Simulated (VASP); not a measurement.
# GaP (F-43m) in VASP: notebook

The runs below take GaP through G0W0 quasiparticle levels, with PBE.

Program: VASP 6.6.1. These are calculated values, not measurements. Logs are shortened: lines on timing, memory, paths and dates and some standing lists are left out, and cuts for length are marked.

**1. The cell of the first run**

The structure is cubic, space group F-43m (No. 216). Conventional cell: a = 5.451 Å, b = 5.451 Å, c = 5.451 Å, α = 90.00°, β = 90.00°, γ = 90.00°. Within 3.1 Å of Ga (site symmetry -43m) lie 4 P at 2.36 Å. P (site symmetry -43m) has 4 Ga at 2.36 Å within 3.1 Å.

**2. G0W0 quasiparticle levels, PBE**

The input, POSCAR:

```
GaP
1.0
    0.0000000000      2.7253992957      2.7253992957
    2.7253992957      0.0000000000      2.7253992957
    2.7253992957      2.7253992957      0.0000000000
Ga P
1 1
Direct
    0.0000000000      0.0000000000      0.0000000000
    0.2500000000      0.2500000000      0.2500000000
```

The input, INCAR.step1:

```
  PREC = Accurate
  ENCUT = 500
  EDIFF = 1E-8
  ISMEAR = 0
  SIGMA = 0.01
  LREAL = F
  LASPH = T
  NELM = 80
  ALGO = Normal
  LWAVE = T
  LCHARG = F
  GGA = PE
```

The input, INCAR.step2:

```
  PREC = Accurate
  ENCUT = 500
  EDIFF = 1E-8
  ISMEAR = 0
  SIGMA = 0.01
  LREAL = F
  LASPH = T
  NELM = 1
  ALGO = Exact
  LWAVE = T
  LCHARG = F
  GGA = PE
  NBANDS = 62
  LOPTICS = T
  ISTART = 1
```

The input, INCAR.step3:

```
  PREC = Accurate
  ENCUT = 500
  EDIFF = 1E-8
  ISMEAR = 0
  SIGMA = 0.01
  LREAL = F
  LASPH = T
  ALGO = EVGW0
  LWAVE = F
  LCHARG = F
  GGA = PE
  NELMGW = 1
  NBANDS = 62
  ENCUTGW = 60
  NOMEGA = 48
  PRECFOCK = Fast
  ISTART = 1
  NBANDSGW = 17
```

The input, KPOINTS:

```
Automatic mesh
0
Gamma
  4 4 4
```

Potentials or basis: VASP PAW PBE potentials, release 64 (Ga_d_GW, P_GW).

On the command line:

```console
> cat potpaw_PBE.64/Ga_d_GW/POTCAR potpaw_PBE.64/P_GW/POTCAR > POTCAR
> cp INCAR.step1 INCAR
> mpirun -np 1 vasp_std > vasp.out
> cp INCAR.step2 INCAR
> mpirun -np 1 vasp_std > vasp.out
> cp INCAR.step3 INCAR
> mpirun -np 1 vasp_std > vasp.out
```

OUTCAR:

```text
PREC = Accurate
   ENCUT = 500
   EDIFF = 1E-8
   ISMEAR = 0
   LREAL = F
   LASPH = T
   GGA = PE
   NELMGW = 1
   ENCUTGW = 60
   PRECFOCK = Fast
   ISTART = 1

 ion  position               nearest neighbor table
   1  0.000  0.000  0.000-   2 2.36   2 2.36   2 2.36   2 2.36
   2  0.250  0.250  0.250-   1 2.36   1 2.36   1 2.36   1 2.36

  LATTYP: Found a face centered cubic cell.
 ALAT       =     5.4507985914

  Lattice vectors:

 A1 = (   0.0000000000,   2.7253992957,   2.7253992957)
 A2 = (   2.7253992957,   0.0000000000,   2.7253992957)
 A3 = (   2.7253992957,   2.7253992957,   0.0000000000)

Analysis of symmetry for initial positions (statically):
=====================================================================
 Subroutine PRICEL returns:
 Original cell was already a primitive cell.

 Routine SETGRP: Setting up the symmetry group for a
 face centered cubic supercell.

 Subroutine GETGRP returns: Found 24 space group operations
 (whereof 24 operations were pure point group operations)
 out of a pool of 48 trial point group operations.

The static configuration has the point symmetry T_d .

Analysis of symmetry for dynamics (positions and initial velocities):
=====================================================================
 Subroutine PRICEL returns:
 Original cell was already a primitive cell.

 Routine SETGRP: Setting up the symmetry group for a
 face centered cubic supercell.

 Subroutine GETGRP returns: Found 24 space group operations
 (whereof 24 operations were pure point group operations)
 out of a pool of 48 trial point group operations.

The dynamic configuration has the point symmetry T_d .

 Subroutine INISYM returns: Found 24 space group operations
 (whereof 24 operations are pure point group operations),
 and found     1 'primitive' translations

----------------------------------------------------------------------------------------

                                     Primitive cell

  volume of cell :      40.4874

[... 42 lines left out ...]

 Following reciprocal coordinates:
            Coordinates               Weight
  0.000000  0.000000  0.000000      1.000000
  0.250000  0.000000  0.000000      8.000000
  0.500000  0.000000  0.000000      4.000000
  0.250000  0.250000  0.000000      6.000000
  0.500000  0.250000  0.000000     24.000000
 -0.250000  0.250000  0.000000     12.000000
  0.500000  0.500000  0.000000      3.000000
 -0.250000  0.500000  0.250000      6.000000
   k-points           NKPTS =      8   k-points in BZ     NKDIM =     64   number of bands    NBANDS=     62
   number of dos      NEDOS =    301   number of ions     NIONS =      2
   total plane-waves  NPLWV =  21952
   dimension x,y,z NGX =    28 NGY =   28 NGZ =   28
   dimension x,y,z NGXF=    56 NGYF=   56 NGZF=   56
   ions per type =               1   1
   NGX,Y,Z   is equivalent  to a cutoff of  12.08, 12.08, 12.08 a.u.
   NGXF,Y,Z  is equivalent  to a cutoff of  24.15, 24.15, 24.15 a.u.
 SYSTEM =  unknown system
   PREC   = accura    normal or accurate (medium, high low for compatibility)
   ISTART =      1    job   : 0-new  1-cont  2-samecut
   ICHARG =      0    charge: 1-file 2-atom 10-const
   ISPIN  =      1    spin polarized calculation?
   LNONCOLLINEAR =      F non collinear calculations
   LSORBIT =      F    spin-orbit coupling
   LASPH  =      T    aspherical Exc in radial PAW
   ENCUT  =  500.0 eV  36.75 Ry    6.06 a.u.   7.03  7.03  7.03*2*pi/ulx,y,z
   NELM   =     60;   NELMIN=  2; NELMDL=  0     # of ELM steps
   EDIFF  = 0.1E-07   stopping-criterion for ELM
   LREAL  =      F    real-space projection
   EDIFFG = 0.1E-06   stopping-criterion for IOM
   NSW    =      0    number of steps for IOM
   IBRION =     -1    ionic relax: 0-MD 1-quasi-New 2-CG
   NFREE  =      0    steps in history (QN), initial steepest desc. (CG)
   ISIF   =      0    stress and relaxation
   ISYM   =      3    0-nonsym 1-usesym 2-fastsym
   POTIM  = 0.5000    time-step for ionic-motion
   TEBEG  =    0.0;   TEEND  =   0.0 temperature during run
   PSTRESS=    0.0 pullay stress
   NELECT =      18.0000    total number of electrons
   NUPDOWN=      -1.0000    fix difference up-down
   EMIN   =  10.00;   EMAX   =-10.00  energy-range for DOS
   EFERMI =   0.00;   METHOD = LEGACY
   ISMEAR =     0;   SIGMA  =   0.01  broadening in eV -4-tet -1-fermi 0-gaus
   EFERMI_NEDOS =   21; number of points for ismear=-14 and -15
   IALGO  =     38    algorithm
   IMIX   =      4    mixing-type and parameters
     AMIX     =   0.40;   BMIX     =  1.00
     AMIX_MAG =   1.60;   BMIX_MAG =  1.00
  volume/ion in A,a.u.               =      20.24       136.61
  Fermi-wavevector in a.u.,A,eV,Ry     =   1.249469  2.361154 21.241049  1.561173
  Thomas-Fermi vector in A             =   2.383508
   LORBIT       =      0    0 simple, 1 ext, 2 COOP (PROOUT), +10 PAW based schemes
   GGA     = PE    functional components
   LHFCALC =     T    Hartree Fock is set to
   PRECFOCK=fast      Normal, Fast or Accurate (Low or Medium for compatibility)
   ENCUT4O =  -1.0   cutoff for four orbital integrals eV
   NKREDX  =     1    reduce k-point grid by
   NKREDY  =     1    reduce k-point grid by
   NKREDZ  =     1    reduce k-point grid by
   AEXX    =    1.0000 exact exchange contribution
   HFSCREEN=    0.0000 screening length (either q_TF or 0.3 A-1)
   HFSCREENC=   0.0000 screening length for correlation (either q_TF or 0.3 A-1)
   ENCUTFOCK=  -1.0 apply spherical cutoff to Coloumb kernel
   IVDW    =     0    specifies the selected vdW correction
   LEPSILON=     F    determine dielectric tensor
   LRPA    =     F    only Hartree local field effects (RPA)
   LRPAFORCE           =     F    calculate RPA forces
   ENCUTGW             =  60.0    cutoff for response function in eV
   ENCUTGWSOFT         =  48.0    soft cutoff for Coulomb kernel in GW response function in eV
   ENCUTLF             =  -1.0    cutoff for local field effects
   NELMGW              =     1    number of iterations in solving QP/BSE equation
   NELMHF              =     1    number of iterations in the inner HF iteration
   NKREDLFX            =     1    NKREDLFY  =   1   NKREDLFZ  =   1
 non-spin polarized calculation
 Gauss-broadening in eV      SIGMA  =   0.01
  energy-cutoff  :      500.00
  volume of cell :       40.49
 maximum number of plane-waves:      1056
  NGX = 16; NGY = 16; NGZ = 16
   NGX = 13   NGY = 13   NGZ = 13
 maximum number of plane-waves:        51
 NGX is ok and might be reduce to    10

 QP shifts <psi_nk| G(iteration)W_0 |psi_nk>: iteration 1
 for sc-GW calculations column KS-energies equals QP-energies in previous step
 and V_xc(KS)=  KS-energies - (<T + V_ion + V_H > + <T+V_H+V_ion>^1  + <V_x>^1)

 k-point   1 :       0.0000    0.0000    0.0000
  band No.  KS-energies  QP-energies   sigma(KS)   V_xc(KS)     V^pw_x(r,r')   Z            occupation Imag(sigma)

      1     -10.1884     -13.5727     -26.5900     -21.6816     -35.0056       0.6895       2.0000       0.2410
      2     -10.1884     -13.5727     -26.5900     -21.6816     -35.0056       0.6895       2.0000       0.2410
      3     -10.1884     -13.5727     -26.5900     -21.6816     -35.0056       0.6895       2.0000       0.2410
      4     -10.0904     -13.5193     -26.7649     -21.8041     -35.1390       0.6912       2.0000       0.2053
      5     -10.0904     -13.5193     -26.7649     -21.8041     -35.1390       0.6912       2.0000       0.2053
      6      -8.0954      -8.3324     -11.7272     -11.3612     -18.6674       0.6475       2.0000       1.0721
[... 143 lines left out ...]
      3     -10.1297     -13.5544     -26.7085     -21.7755     -35.1210       0.6942       2.0000       0.2320
      4     -10.1058     -13.5222     -26.7289     -21.7779     -35.1081       0.6901       2.0000       0.2095
      5     -10.0821     -13.5230     -26.7705     -21.8144     -35.1538       0.6943       2.0000       0.2043
      6      -5.0301      -5.2941     -13.2296     -12.8510     -19.3210       0.6972       2.0000       0.7188
[... 9 lines left out ...]
     16      18.0434      18.7269     -10.2781     -11.1972      -4.0444       0.7436       0.0000      -0.6625
     17      18.2366      18.5547      -9.8043     -10.2271      -3.7256       0.7524       0.0000      -0.6788
```

OUTCAR.step2:

```text
PREC = Accurate
   ENCUT = 500
   EDIFF = 1E-8
   ISMEAR = 0
   LREAL = F
[... 728 lines left out ...]
     0.00000    19.57592    19.57592    19.57592     0.00000    -0.00000     0.00000
     0.92054    21.61211    21.61211    21.61211     0.00000    -0.00000     0.00000
     1.84108    22.10350    22.10350    22.10350     0.00000    -0.00000     0.00000
     2.76162    19.04861    19.04861    19.04861     0.00000     0.00000    -0.00000
     3.68216    23.06641    23.06641    23.06641     0.00000     0.00000    -0.00000
     4.60270   -48.13810   -48.13810   -48.13810    -0.00000    -0.00000     0.00000
[... 92 lines left out ...]
    90.21299     0.93956     0.93956     0.93956    -0.00000    -0.00000    -0.00000
    91.13353     0.94113     0.94113     0.94113    -0.00000    -0.00000    -0.00000
```

It took 2.9 min on 1 thread of AMD EPYC 7R43 (Zen 3), shared host; peak memory 0.34 GiB.

What came out:

```yaml
Quasiparticle_gap: 1.88 eV
Least_direct_quasiparticle_gap: 2.74 eV
Band_gap_of_the_starting_levels_on_the_mesh: 1.63 eV
Least_direct_gap_of_the_starting_levels_on_the_mesh: 1.81 eV
```

Caveat: the k points lie up to 0.50 Å⁻¹ apart; bands, screening cutoff and mesh are small and nothing is extrapolated, so the quasiparticle values aren't converged.

**3. G0W0 quasiparticle levels, PBE**

POSCAR is that of step 2.

The input, INCAR.step1:

```
SYSTEM = GaP
PREC = Accurate
ENCUT = 500
EDIFF = 1E-8
ISMEAR = 0
SIGMA = 0.01
LREAL = .FALSE.
LASPH = .TRUE.
NELM = 80
ALGO = Normal
LWAVE = .TRUE.
LCHARG = .FALSE.
GGA = PE
```

The input, INCAR.step2:

```
SYSTEM = GaP
PREC = Accurate
ENCUT = 500
EDIFF = 1E-8
ISMEAR = 0
SIGMA = 0.01
LREAL = .FALSE.
LASPH = .TRUE.
NELM = 1
ALGO = Exact
LWAVE = .TRUE.
LCHARG = .FALSE.
GGA = PE
NBANDS = 62
LOPTICS = .TRUE.
ISTART = 1
```

The input, INCAR.step3:

```
SYSTEM = GaP
PREC = Accurate
ENCUT = 500
EDIFF = 1E-8
ISMEAR = 0
SIGMA = 0.01
LREAL = .FALSE.
LASPH = .TRUE.
ALGO = EVGW0
LWAVE = .FALSE.
LCHARG = .FALSE.
GGA = PE
NELMGW = 1
NBANDS = 62
ENCUTGW = 150.0
NOMEGA = 48
PRECFOCK = Fast
ISTART = 1
NBANDSGW = 17
```

The input, KPOINTS:

```
Automatic mesh
0
G
  8 8 8
  0 0 0
```

Potentials or basis: VASP PAW PBE potentials, release 64 (Ga_d_GW, P_GW).

On the command line:

```console
> cat potpaw_PBE.64/Ga_d_GW/POTCAR potpaw_PBE.64/P_GW/POTCAR > POTCAR
> cp INCAR.step1 INCAR
> mpirun -np 1 vasp_std > vasp.out
> cp INCAR.step2 INCAR
> mpirun -np 1 vasp_std > vasp.out
> cp INCAR.step3 INCAR
> mpirun -np 1 vasp_std > vasp.out
```

OUTCAR:

```text
SYSTEM = GaP
   PREC = Accurate
   ENCUT = 500
   EDIFF = 1E-8
   ISMEAR = 0
   LREAL = .FALSE.
   LASPH = .TRUE.
   GGA = PE
   NELMGW = 1
   ENCUTGW = 150.0
   PRECFOCK = Fast
   ISTART = 1

 ion  position               nearest neighbor table
   1  0.000  0.000  0.000-   2 2.36   2 2.36   2 2.36   2 2.36
   2  0.250  0.250  0.250-   1 2.36   1 2.36   1 2.36   1 2.36

  LATTYP: Found a face centered cubic cell.
 ALAT       =     5.4507985914

  Lattice vectors:

 A1 = (   0.0000000000,   2.7253992957,   2.7253992957)
[... 168 lines left out ...]
   LRPAFORCE           =     F    calculate RPA forces
   ENCUTGW             = 150.0    cutoff for response function in eV
   ENCUTGWSOFT         = 120.0    soft cutoff for Coulomb kernel in GW response function in eV
   ENCUTLF             =  -1.0    cutoff for local field effects
   NELMGW              =     1    number of iterations in solving QP/BSE equation
   NELMHF              =     1    number of iterations in the inner HF iteration
   NKREDLFX            =     1    NKREDLFY  =   1   NKREDLFZ  =   1
 non-spin polarized calculation
 Gauss-broadening in eV      SIGMA  =   0.01
  energy-cutoff  :      500.00
  volume of cell :       40.49
 maximum number of plane-waves:      1056
  NGX = 16; NGY = 16; NGZ = 16
   NGX = 13   NGY = 13   NGZ = 13
 maximum number of plane-waves:       176

 QP shifts <psi_nk| G(iteration)W_0 |psi_nk>: iteration 1
 for sc-GW calculations column KS-energies equals QP-energies in previous step
 and V_xc(KS)=  KS-energies - (<T + V_ion + V_H > + <T+V_H+V_ion>^1  + <V_x>^1)

 k-point   1 :       0.0000    0.0000    0.0000
  band No.  KS-energies  QP-energies   sigma(KS)   V_xc(KS)     V^pw_x(r,r')   Z            occupation Imag(sigma)

      1     -10.1881     -12.5104     -25.1078     -21.6800     -34.9934       0.6775       2.0000       0.2298
      2     -10.1881     -12.5104     -25.1078     -21.6800     -34.9934       0.6775       2.0000       0.2298
      3     -10.1881     -12.5104     -25.1078     -21.6800     -34.9934       0.6775       2.0000       0.2298
      4     -10.0887     -12.4554     -25.2784     -21.8049     -35.1359       0.6814       2.0000       0.1878
      5     -10.0887     -12.4554     -25.2784     -21.8049     -35.1359       0.6814       2.0000       0.1878
      6      -8.1337      -8.4628     -11.8833     -11.3655     -18.6867       0.6356       2.0000       1.0458
[... 480 lines left out ...]
      4     -10.0942     -12.4533     -25.2574     -21.7904     -35.1193       0.6804       2.0000       0.1909
      5     -10.0820     -12.4517     -25.2900     -21.8188     -35.1582       0.6827       2.0000       0.1887
      6      -5.6652      -6.0707     -13.1640     -12.5697     -19.2092       0.6823       2.0000       0.7678
[... 9 lines left out ...]
     16      16.8178      17.2507     -10.0337     -10.6167      -3.9789       0.7424       0.0000      -0.5826
     17      17.6025      17.9242      -9.4261      -9.8564      -3.3795       0.7476       0.0000      -0.6440

 [... further k-points ...]
```

OUTCAR.step1:

```text
SYSTEM = GaP
   PREC = Accurate
   ENCUT = 500
   EDIFF = 1E-8
   ISMEAR = 0
   LREAL = .FALSE.
   LASPH = .TRUE.
[... 604 lines left out ...]
      0.00000      0.00000      0.00000        -0.000000     -0.000000     -0.000000
      1.36270      1.36270      1.36270         0.000000      0.000000      0.000000
 -----------------------------------------------------------------------------------
    total drift:                                0.000011      0.000011      0.000011

  FREE ENERGIE OF THE ION-ELECTRON SYSTEM (eV)
  ---------------------------------------------------
  free  energy   TOTEN  =        -9.0985877788 eV

  energy  without entropy=       -9.0985877788  energy(sigma->0) =       -9.09858778
```

Wall time 49 min (1 thread of Intel Xeon 8259CL, shared host); peak memory 1.1 GiB.

What came out:

```yaml
Quasiparticle_gap: 2.10 eV
Least_direct_quasiparticle_gap: 2.75 eV
Band_gap_of_the_starting_levels_on_the_mesh: 1.64 eV
Least_direct_gap_of_the_starting_levels_on_the_mesh: 1.82 eV
```

Caveat: bands, screening cutoff and mesh are small and nothing is extrapolated, so the quasiparticle values aren't converged.
